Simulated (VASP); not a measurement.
Here is a VASP 6.6.1 calculation.

File INCAR:

```
  ALGO = Normal
  EDIFF = 1E-7
  ENCUT = 520
  GGA = PS
  ISIF = 2
  ISMEAR = -1
  LASPH = T
  LCHARG = F
  LREAL = F
  LWAVE = F
  NBANDS = 16
  NELM = 80
  PREC = Accurate
  SIGMA = 0.08
```

KPOINTS

```
k-points
0
Gamma
  18 18 16
```

File POSCAR:

```
WC
1.0
    2.8988145963      0.0000000000      0.0000000000
   -1.4494072982      2.5104470813      0.0000000000
    0.0000000000      0.0000000000      2.8272988698
W C
1 1
Direct
    0.0000000000      0.0000000000      0.0000000000
    0.6666666667      0.3333333333      0.5000000000
```

Potentials or basis: VASP PAW PBE potentials, release 64 (W_sv, C).

Command:

```bash
$ cat potpaw_PBE.64/W_sv/POTCAR potpaw_PBE.64/C/POTCAR > POTCAR
$ mpirun -np 1 vasp_std > vasp.out
```

**Question.** Predict the pressure.

**Answer.** 1.3 GPa.

**Question.** Predict the band gap on the k mesh.

**Answer.** Zero (bands 9 and 10 overlap by 1.24 eV).

Stress tensor (GPa, compression positive):
```
1.16 0.00 0.00
0.00 1.16 0.00
0.00 0.00 1.51
```

Caveat: the PAW data sets were made with another functional, which shifts forces and pressure a little; spin-orbit coupling is left out, which moves the levels of the heavy elements.

The PBEsol single point behind this (2 atoms in its input) took 71 s (wall time) on one MPI rank of AMD EPYC 7R13 (Zen 3). The host was shared with other jobs, which can slow a run.
